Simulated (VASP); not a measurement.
Crystal: AlN.

```
Al N
1.0
     0.00000    2.18399    2.18399
     2.18399    0.00000    2.18399
     2.18399    2.18399    0.00000
Al N
1 1
Direct
  0.00000 0.00000 0.00000
  0.75000 0.75000 0.75000
```

| Property | Result |
| --- | --- |
| Program | VASP 6.6.1 |
| Task | relaxation of cell and atoms |
| Functional | PBE |
| Potentials or basis | VASP PAW PBE potentials, release 64 (Al, N) |
| Cutoff | 600 eV |
| k mesh | 12 × 12 × 12 |
| Occupations | gaussian, width 0.02 eV |
| Spin | no spin polarisation |

At the start: pressure 4.5 GPa; volume 10.42 Å³/atom.

**Question.** How do energy, volume and symmetry change on relaxing?

**Answer.** Over 3 steps the energy falls by 3.2 meV/atom and the volume is 10.65 Å³/atom (+2.2 %); space group F-43m (No. 216, to 0.1 Å) before and after.

The path:
```csv
step,energy change (eV),largest force (eV/Å),pressure (GPa),volume (Å³)
1,0.0000,0.0000,4.48,20.83
2,-0.0014,0.0000,-3.67,21.72
3,-0.0064,0.0000,0.00,21.30
```

Final structure:
```
CELL_PARAMETERS angstrom
0.00000 2.20017 2.20017
2.20017 0.00000 2.20017
2.20017 2.20017 0.00000
ATOMIC_POSITIONS crystal
Al 0.00000 0.00000 0.00000
N 0.75000 0.75000 0.75000
```

The PBE cell relaxation behind this (2 atoms in its input) needed 33 s on one MPI rank of Intel Xeon 8481C. Launch command: `mpirun -np 1 vasp_std > vasp.out`. The host was shared with other jobs.
